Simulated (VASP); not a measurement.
TbPb3: single point with PBE

The system is TbPb3.

```
Pb Tb
1.0
     4.91595    0.03794   -0.02081
     0.03794    4.81494    0.00486
    -0.02081    0.00486    4.85425
Pb Tb
3 1
Direct
  0.00015 0.97810 0.98976
  0.02111 0.48118 0.50437
  0.49707 0.47928 0.01567
  0.50212 0.00230 0.51089
```

```
Program                 : VASP 6.6.1
Task                    : single point
Functional              : PBE
Potentials or basis     : VASP PAW PBE potentials, release 64 (Pb_d, Tb)
Cutoff                  : 520 eV
k mesh                  : 4 × 4 × 4, shifted
Occupations             : fermi-dirac, width 0.0936 eV
Spin                    : no spin polarisation
Dipole correction       : no
k mesh for the DOS      : 6 × 6 × 6
Occupations for the DOS : tetrahedron
Further INCAR settings  : ALGO = Normal; EDIFF = 1e-06
```

| Item | Value |
| --- | --- |
| Valence electrons inside the program's atomic spheres | Pb 12.03; Tb 16.46 |

Levels at points of the mesh, in eV from the Fermi level:
```tsv
k point	band 28	band 29	band 30	band 31	band 32	band 33
(0.00, 0.00, 0.00)	-0.15	-0.02	0.04	0.04	0.05	1.97
(0.50, 0.00, 0.00)	-0.24	-0.08	-0.03	-0.01	0.00	0.03
(0.00, 0.50, 0.00)	-0.25	-0.07	-0.03	0.00	0.00	0.03
(0.50, 0.50, 0.00)	-0.19	-0.15	-0.03	-0.02	-0.01	0.00
(0.00, 0.00, 0.50)	-0.25	-0.08	-0.03	-0.01	0.00	0.03
(0.50, 0.00, 0.50)	-0.17	-0.14	-0.03	-0.02	-0.01	0.00
(0.00, 0.50, 0.50)	-0.21	-0.17	-0.03	-0.03	-0.01	0.00
(0.50, 0.50, 0.50)	-0.05	-0.04	-0.02	-0.02	-0.02	0.01
```

Wall time 5.4 min on 1 thread of Intel(R) Xeon(R) 6975P-C (Granite Rapids), on a shared host, peak memory 0.54 GiB.

Caveat: spin-orbit coupling is left out, which moves the levels of the heavy elements; semilocal functionals describe open f shells poorly, which spoils levels, moments and volumes. Spin polarisation is off, so any magnetic state and its effect on volume and gap are missing.
